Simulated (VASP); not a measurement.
A run of VASP 6.6.1:

The input INCAR:

```
PREC = Accurate
ENCUT = 520
EDIFF = 1E-6
ISMEAR = 0
SIGMA = 0.02
LREAL = F
LASPH = T
NELM = 60
ALGO = Normal
ISIF = 2
LWAVE = F
LCHARG = T
GGA = PE
LELF = T
LVHAR = T
NBANDS = 30
```

KPOINTS

```
regular mesh
0
Gamma
  6 6 6
```

The input POSCAR:

```
P
1.0
   -3.9390490421      3.9390490421      3.2191619081
    3.9390490421     -3.9390490421      3.2191619081
    3.9390490421      3.9390490421     -3.2191619081
P
8
Direct
    0.2767904387      0.4071737548      0.7505033769
    0.6566703779      0.5262870618      0.2494966231
    0.2762870618      0.9066703779      0.7494966231
    0.1571737548      0.5267904387      0.2505033769
    0.0933296221      0.8428262452      0.3696166839
    0.4732095613      0.7237129382      0.6303833161
    0.5928262452      0.3433296221      0.8696166839
    0.4737129382      0.7232095613      0.1303833161
```

Potentials or basis: VASP PAW PBE potentials, release 64 (P).

The run is started by

```console
$ cat potpaw_PBE.64/P/POTCAR > POTCAR
$ mpirun -np 1 vasp_std > vasp.out
```

Hardware: 1 thread of Intel(R) Xeon(R) Processor (Emerald Rapids) (shared host).

Question: How long does it take, and how much memory?

Answer: It took 3.8 min on 1 thread of Intel(R) Xeon(R) Processor (Emerald Rapids) (shared host), peak memory 0.36 GiB. Counts: scf iterations 14, k points 30.
